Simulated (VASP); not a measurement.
**HBr: single point with LDA**

HBr:

```
H Br
1.0
     2.98350   -2.65200    0.00000
     2.98350    2.65200    0.00000
     0.00000    0.00000    5.89470
H Br
2 2
Direct
  0.92500 0.07500 0.82100
  0.07500 0.92500 0.32100
  0.75000 0.25000 0.00000
  0.25000 0.75000 0.50000
```

This cell differs from its parent crystal: strain -0.025 along x and y, +0.050 along z.

```
Program             : VASP 6.6.1
Task                : single point
Functional          : LDA
Potentials or basis : VASP PAW LDA potentials, release 64 (H, Br)
Cutoff              : 500 eV
k mesh              : 6 × 6 × 4
Occupations         : gaussian, width 0.05 eV
Spin                : no spin polarisation
```

```json
{"Pressure": "0.7 GPa", "Largest force": "1.298 eV/Å", "Band gap on the k mesh": "4.18 eV"}
```

Forces in eV/Å, atoms in the order of the input:
```
H    0.000 -0.876 -0.958
H    0.000  0.876 -0.958
Br   0.000  0.763  0.958
Br   0.000 -0.763  0.958
```

Stress tensor (GPa, compression positive):
```
-0.68  0.00  0.00
 0.00  1.39  0.00
 0.00  0.00  1.46
```

Levels at points of the mesh, in eV from the valence-band top:
| k point | band 6 | band 7 | band 8 | band 9 | band 10 | band 11 |
| --- | --- | --- | --- | --- | --- | --- |
| (0.00, 0.00, 0.00) | -0.51 | -0.46 | 0.00 | 4.18 | 6.11 | 6.64 |
| (0.50, 0.00, 0.00) | -1.48 | -0.47 | -0.39 | 6.48 | 6.58 | 8.21 |
| (0.50, 0.50, 0.00) | -1.17 | -0.94 | -0.88 | 5.06 | 5.08 | 6.42 |
| (0.00, 0.00, 0.50) | -0.90 | -0.24 | -0.24 | 6.34 | 6.34 | 7.53 |
| (0.50, 0.00, 0.50) | -1.28 | -0.32 | -0.32 | 5.38 | 5.38 | 8.42 |
| (0.50, 0.50, 0.50) | -1.52 | -1.25 | -1.25 | 6.16 | 6.16 | 7.90 |

It took 53 s on 1 thread of Intel Xeon 8481C, with other jobs on the host, peak memory 0.19 GiB.

Caveat: the cell differs from its parent crystal (strain -0.025 along x and y, +0.050 along z); forces of over 1 eV/Å act on the atoms, so gaps and moduli don't describe the material at rest.
